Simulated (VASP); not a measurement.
# InAs in VASP: single point with PBE

Aim: the single point of InAs with PBE.

All numbers are computed with VASP 6.6.1; they aren't measurements. Logs are shortened: lines on timing, memory, paths and dates and some standing lists are left out, and cuts for length are marked.

### Step 1. The cell of the first run

The cell holds a slab with vacuum, 16 atoms: a = 8.749 Å, b = 8.749 Å, c = 24.758 Å, α = 90.00°, β = 90.00°, γ = 120.00°.

### Step 2. Single point, PBE

File INCAR:

```
ALGO = Normal
DIPOL = 0.5 0.5 0.415
EDIFF = 1E-6
ENCUT = 400
GGA = PE
GGA_COMPAT = False
IDIPOL = 3
ISIF = 2
ISMEAR = 0
LASPH = True
LCHARG = False
LDIPOL = True
LREAL = False
LWAVE = False
NBANDS = 86
NELM = 120
NELMDL = -8
PREC = Accurate
SIGMA = 0.1
```

File KPOINTS:

```
k-points
0
Gamma
  3 3 1
```

File POSCAR:

```
InAs
1.0
    8.7493989414      0.0000000000      0.0000000000
   -4.3746994707      7.5772017511      0.0000000000
    0.0000000000      0.0000000000     24.7582089505
As In
8 8
Direct
    0.5000000000      0.0000000000      0.3231251508
    0.5000000000      0.5000000000      0.3231251508
    0.0000000000      0.0000000000      0.3231251508
    0.0000000000      0.5000000000      0.3231251508
    0.6688205669      0.8343656983      0.4728966746
    0.6664421024      0.3328753180      0.4795607796
    0.1655503821      0.8343544210      0.4728897899
    0.1656196029      0.3312501404      0.4729228732
    0.1666666667      0.8333333333      0.3591932602
    0.1666666667      0.3333333333      0.3591932602
    0.6666666667      0.8333333333      0.3591932602
    0.6666666667      0.3333333333      0.3591932602
    0.3333995521      0.6667956786      0.4985970582
    0.3299733632      0.1650040439      0.5070163977
    0.8347365952      0.6694552713      0.5068721348
    0.8350388359      0.1650173501      0.5070218324
```

Potentials or basis: VASP PAW PBE potentials, release 64 (As, In_d).

On the command line:

```sh
$ cat potpaw_PBE.64/As/POTCAR potpaw_PBE.64/In_d/POTCAR > POTCAR
$ mpirun -np 1 vasp_std > vasp.out
```

OUTCAR:

```text
EDIFF = 1E-6
   ENCUT = 400
   GGA = PE
   ISIF = 2
   ISMEAR = 0
   LASPH = True
   LREAL = False
   NELM = 120
   NELMDL = -8
   PREC = Accurate

 ion  position               nearest neighbor table
   1  0.500  0.000  0.323-   9 2.68  12 2.68  11 2.68
   2  0.500  0.500  0.323-  10 2.68  11 2.68  12 2.68
   3  0.000  0.000  0.323-  11 2.68  10 2.68   9 2.68
   4  0.000  0.500  0.323-  12 2.68   9 2.68  10 2.68
   5  0.669  0.834  0.473-  13 2.62  16 2.64  15 2.64  11 2.82
   6  0.666  0.333  0.480-  15 2.64  16 2.64  14 2.64  12 2.98
   7  0.166  0.834  0.473-  13 2.62  14 2.64  15 2.64   9 2.81
   8  0.166  0.331  0.473-  13 2.62  16 2.64  14 2.64  10 2.82
   9  0.167  0.833  0.359-   1 2.68   4 2.68   3 2.68   7 2.81
  10  0.167  0.333  0.359-   2 2.68   3 2.68   4 2.68   8 2.82
  11  0.667  0.833  0.359-   3 2.68   2 2.68   1 2.68   5 2.82
  12  0.667  0.333  0.359-   4 2.68   1 2.68   2 2.68   6 2.98
  13  0.333  0.667  0.499-   7 2.62   5 2.62   8 2.62
  14  0.330  0.165  0.507-   6 2.64   8 2.64   7 2.64
  15  0.835  0.669  0.507-   6 2.64   7 2.64   5 2.64
  16  0.835  0.165  0.507-   6 2.64   8 2.64   5 2.64

  LATTYP: Found a hexagonal cell.
 ALAT       =     8.7493989414
 C/A-ratio  =     2.8297039735

  Lattice vectors:

 A1 = (   8.7493989414,   0.0000000000,   0.0000000000)
 A2 = (  -4.3746994707,   7.5772017511,   0.0000000000)
 A3 = (   0.0000000000,   0.0000000000,  24.7582089505)

Analysis of symmetry for initial positions (statically):
=====================================================================
 Subroutine PRICEL returns:
 Original cell was already a primitive cell.

 Routine SETGRP: Setting up the symmetry group for a
 hexagonal supercell.

 Subroutine GETGRP returns: Found  1 space group operations
 (whereof  1 operations were pure point group operations)
 out of a pool of 24 trial point group operations.

The static configuration has the point symmetry C_1 .

Analysis of symmetry for dynamics (positions and initial velocities):
=====================================================================
 Subroutine PRICEL returns:
 Original cell was already a primitive cell.

 Routine SETGRP: Setting up the symmetry group for a
 hexagonal supercell.

 Subroutine GETGRP returns: Found  1 space group operations
 (whereof  1 operations were pure point group operations)
 out of a pool of 24 trial point group operations.

The dynamic configuration has the point symmetry C_1 .

 Subroutine INISYM returns: Found  1 space group operations
 (whereof  1 operations are pure point group operations),
 and found     1 'primitive' translations

----------------------------------------------------------------------------------------

                                     Primitive cell

  volume of cell :    1641.3693

  direct lattice vectors                    reciprocal lattice vectors
     8.749398941  0.000000000  0.000000000     0.114293565  0.065987421  0.000000000
    -4.374699471  7.577201751  0.000000000     0.000000000  0.131974841  0.000000000
     0.000000000  0.000000000 24.758208950     0.000000000  0.000000000  0.040390644

  length of vectors
     8.749398941  8.749398941 24.758208950     0.131974841  0.131974841  0.040390644

  position of ions in fractional coordinates (direct lattice)
     0.500000000  0.000000000  0.323125151
     0.500000000  0.500000000  0.323125151
     0.000000000  0.000000000  0.323125151
     0.000000000  0.500000000  0.323125151
     0.668820567  0.834365698  0.472896675
     0.666442102  0.332875318  0.479560780
[... 8 lines left out ...]
     0.834736595  0.669455271  0.506872135
     0.835038836  0.165017350  0.507021832

  ion indices of the primitive-cell ions
   primitive index   ion index
                 1           1
                 2           2
                 3           3
                 4           4
                 5           5
                 6           6
[... 8 lines left out ...]
                15          15
                16          16

----------------------------------------------------------------------------------------

 KPOINTS: k-points

Automatic generation of k-mesh.
 Grid dimensions read from file:
 generate k-points for:    3    3    1

 Generating k-lattice:

  Cartesian coordinates                     Fractional coordinates (reciprocal lattice)
     0.038097855  0.021995807  0.000000000     0.333333333  0.000000000  0.000000000
     0.000000000  0.043991614  0.000000000     0.000000000  0.333333333  0.000000000
     0.000000000  0.000000000  0.040390644     0.000000000  0.000000000  1.000000000

  Length of vectors
     0.043991614  0.043991614  0.040390644

  Shift w.r.t. Gamma in fractional coordinates (k-lattice)
     0.000000000  0.000000000  0.000000000

 Subroutine IBZKPT returns following result:
 ===========================================

 Found      5 irreducible k-points:

 Following reciprocal coordinates:
            Coordinates               Weight
  0.000000  0.000000  0.000000      1.000000
  0.333333  0.000000  0.000000      2.000000
  0.000000  0.333333  0.000000      2.000000
 -0.333333  0.333333  0.000000      2.000000
  0.333333  0.333333  0.000000      2.000000
   k-points           NKPTS =      5   k-points in BZ     NKDIM =      5   number of bands    NBANDS=     86
   number of dos      NEDOS =    301   number of ions     NIONS =     16
   total plane-waves  NPLWV = 583200
   dimension x,y,z NGX =    60 NGY =   60 NGZ =  162
   dimension x,y,z NGXF=   120 NGYF=  120 NGZF=  324
   ions per type =               8   8
   NGX,Y,Z   is equivalent  to a cutoff of  11.40, 11.40, 10.88 a.u.
   NGXF,Y,Z  is equivalent  to a cutoff of  22.80, 22.80, 21.76 a.u.
 SYSTEM =  unknown system
   PREC   = accura    normal or accurate (medium, high low for compatibility)
   ISTART =      0    job   : 0-new  1-cont  2-samecut
   ICHARG =      2    charge: 1-file 2-atom 10-const
   ISPIN  =      1    spin polarized calculation?
   LNONCOLLINEAR =      F non collinear calculations
   LSORBIT =      F    spin-orbit coupling
   LASPH  =      T    aspherical Exc in radial PAW
   ENCUT  =  400.0 eV  29.40 Ry    5.42 a.u.  14.27 14.27 40.37*2*pi/ulx,y,z
   NELM   =    120;   NELMIN=  2; NELMDL= -8     # of ELM steps
   EDIFF  = 0.1E-05   stopping-criterion for ELM
   LREAL  =      F    real-space projection
   EDIFFG = 0.1E-04   stopping-criterion for IOM
   NSW    =      0    number of steps for IOM
   IBRION =     -1    ionic relax: 0-MD 1-quasi-New 2-CG
   NFREE  =      0    steps in history (QN), initial steepest desc. (CG)
   ISIF   =      2    stress and relaxation
   ISYM   =      2    0-nonsym 1-usesym 2-fastsym
   POTIM  = 0.5000    time-step for ionic-motion
   TEBEG  =    0.0;   TEEND  =   0.0 temperature during run
   PSTRESS=    0.0 pullay stress
   NELECT =     144.0000    total number of electrons
   NUPDOWN=      -1.0000    fix difference up-down
   EMIN   =  10.00;   EMAX   =-10.00  energy-range for DOS
   EFERMI =   0.00;   METHOD = LEGACY
   ISMEAR =     0;   SIGMA  =   0.10  broadening in eV -4-tet -1-fermi 0-gaus
   EFERMI_NEDOS =   21; number of points for ismear=-14 and -15
   IALGO  =     38    algorithm
   IMIX   =      4    mixing-type and parameters
     AMIX     =   0.40;   BMIX     =  1.00
     AMIX_MAG =   1.60;   BMIX_MAG =  1.00
  volume/ion in A,a.u.               =     102.59       692.28
  Fermi-wavevector in a.u.,A,eV,Ry     =   0.727434  1.374651  7.199661  0.529160
  Thomas-Fermi vector in A             =   1.818656
   LORBIT       =      0    0 simple, 1 ext, 2 COOP (PROOUT), +10 PAW based schemes
   GGA     = PE    functional components
   LHFCALC =     F    Hartree Fock is set to
   AEXX    =    0.0000 exact exchange contribution
   IVDW    =     0    specifies the selected vdW correction
   LEPSILON=     F    determine dielectric tensor
   LRPA    =     F    only Hartree local field effects (RPA)
 non-spin polarized calculation
 Gauss-broadening in eV      SIGMA  =   0.10
  energy-cutoff  :      400.00
  volume of cell :     1641.37
 maximum number of plane-waves:     29883
 NGX is ok and might be reduce to    60

 number of electron     143.9999991 magnetization

 dipolmoment           0.000000      0.000000     -0.794083 electrons x Angstroem

 Free energy of the ion-electron system (eV)
  ---------------------------------------------------
  ext. energy  EPLUGINS =         0.00000000
  ---------------------------------------------------
  free energy    TOTEN  =       -56.25470143 eV

  energy without entropy =      -56.23829136  energy(sigma->0) =      -56.24649639

 E-fermi :  -1.8168     XC(G=0):  -3.0846

 val. band max:       -1.8298562897   @ k =   0.0000   0.0000   0.0000
 cond. band min:      -1.6235894285   @ k =   0.3333   0.3333   0.0000
 fundamental gap:      0.2062668612
 Fermi energy:        -1.8167716568

 k-point     1 :       0.0000    0.0000    0.0000
  band No.  band energies     occupation
      1     -17.1353      2.00000
      2     -17.1283      2.00000
      3     -17.1283      2.00000
      4     -17.0950      2.00000
      5     -17.0336      2.00000
      6     -17.0279      2.00000
[... 76 lines left out ...]
     83       0.3050      0.00000
     84       0.3061      0.00000

 k-point     2 :       0.3333    0.0000    0.0000
  band No.  band energies     occupation
      1     -17.1332      2.00000
      2     -17.1235      2.00000
      3     -17.1179      2.00000
      4     -17.0897      2.00000
      5     -17.0370      2.00000
      6     -17.0300      2.00000
[... 76 lines left out ...]
     83       0.9123      0.00000
     84       1.0419      0.00000

 k-point     3 :       0.0000    0.3333    0.0000
  band No.  band energies     occupation
      1     -17.1332      2.00000
      2     -17.1235      2.00000
      3     -17.1179      2.00000
      4     -17.0896      2.00000
      5     -17.0370      2.00000
      6     -17.0301      2.00000
[... 76 lines left out ...]
     83       0.9105      0.00000
     84       1.0437      0.00000

 k-point     4 :      -0.3333    0.3333    0.0000
  band No.  band energies     occupation
      1     -17.1332      2.00000
      2     -17.1235      2.00000
      3     -17.1179      2.00000
      4     -17.0897      2.00000
      5     -17.0370      2.00000
      6     -17.0300      2.00000
[... 76 lines left out ...]
     83       0.9125      0.00000
     84       1.0417      0.00000

 k-point     5 :       0.3333    0.3333    0.0000
  band No.  band energies     occupation
      1     -17.1318      2.00000
      2     -17.1211      2.00000
      3     -17.1122      2.00000
      4     -17.0868      2.00000
      5     -17.0382      2.00000
      6     -17.0309      2.00000
[... 76 lines left out ...]
     83       1.1700      0.00000
     84       1.3922      0.00000
 [bands above 84 left out]

------------------------ aborting loop because EDIFF is reached ----------------------------------------

 vacuum level on the upper side and lower side of the slab       (xc-potential included)        -1.185         0.927

  FORCE on cell =-STRESS in cart. coord.  units (eV):
  Direction    XX          YY          ZZ          XY          YZ          ZX
  --------------------------------------------------------------------------------------
  -------------------------------------------------------------------------------------
  Total       -1.1201012     -1.1326239     -1.1002016     -0.0000608     -0.0014783     -0.0001468
  in kB       -1.0933559     -1.1055796     -1.0739315     -0.0000593     -0.0014430     -0.0001433
  external PRESSURE =      -1.0909557 kB  Pullay stress =       0.0000000 kB

 VOLUME and BASIS-vectors are now :
 -----------------------------------------------------------------------------
  energy-cutoff  :      400.00
  volume of cell :     1641.37
      direct lattice vectors                 reciprocal lattice vectors
     8.749398941  0.000000000  0.000000000     0.114293565  0.065987421  0.000000000
    -4.374699471  7.577201751  0.000000000     0.000000000  0.131974841  0.000000000
     0.000000000  0.000000000 24.758208950     0.000000000  0.000000000  0.040390644

 POSITION                                       TOTAL-FORCE (eV/Angst)
 -----------------------------------------------------------------------------------
      4.37470      0.00000      8.00000         0.000002     -0.003924      0.368677
      2.18735      3.78860      8.00000        -0.003202      0.001706      0.369433
      0.00000      0.00000      8.00000         0.000004     -0.000235      0.321246
     -2.18735      3.78860      8.00000         0.003197      0.001708      0.369391
      2.20168      6.32216     11.70807         0.075026      0.041418      0.372116
      4.37474      2.52226     11.87307        -0.000320      0.004605      0.071797
[... 8 lines left out ...]
      4.37478      5.07260     12.54925        -0.000259     -0.087668     -0.250225
      6.58419      1.25037     12.55295        -0.078286      0.041606     -0.248518
 -----------------------------------------------------------------------------------
    total drift:                                0.000008     -0.000214     -0.005451

  FREE ENERGIE OF THE ION-ELECTRON SYSTEM (eV)
  ---------------------------------------------------
  free  energy   TOTEN  =       -56.2547014254 eV

  energy  without entropy=      -56.2382913555  energy(sigma->0) =      -56.24649639

 vacuum level on the upper side and lower side of the slab         1.240         3.403
```

It took 35 min on 1 thread of Oxide Virtual Turin-like, shared host; peak memory 1.1 GiB.

What came out:

```
Free energy            : -56.2547 eV
Largest force          : 0.517 eV/Å
Band gap on the k mesh : zero (filled and empty bands touch)
```

Forces in eV/Å, atoms in the order of the input:
```
As   0.000 -0.004  0.369
As  -0.003  0.002  0.369
As   0.000  0.000  0.321
As   0.003  0.002  0.369
As   0.075  0.041  0.372
As   0.000  0.005  0.072
As  -0.075  0.042  0.372
As   0.000 -0.079  0.369
In  -0.043  0.026 -0.515
In   0.000 -0.051 -0.513
In   0.043  0.026 -0.514
In   0.000 -0.001 -0.232
In   0.000 -0.004 -0.094
In   0.078  0.042 -0.249
In   0.000 -0.088 -0.250
In  -0.078  0.042 -0.249
```

Caveat: spin-orbit coupling is left out, which moves the levels of the heavy elements.

The gap in the log of VASP goes by the Fermi energy; the results here count the filled bands.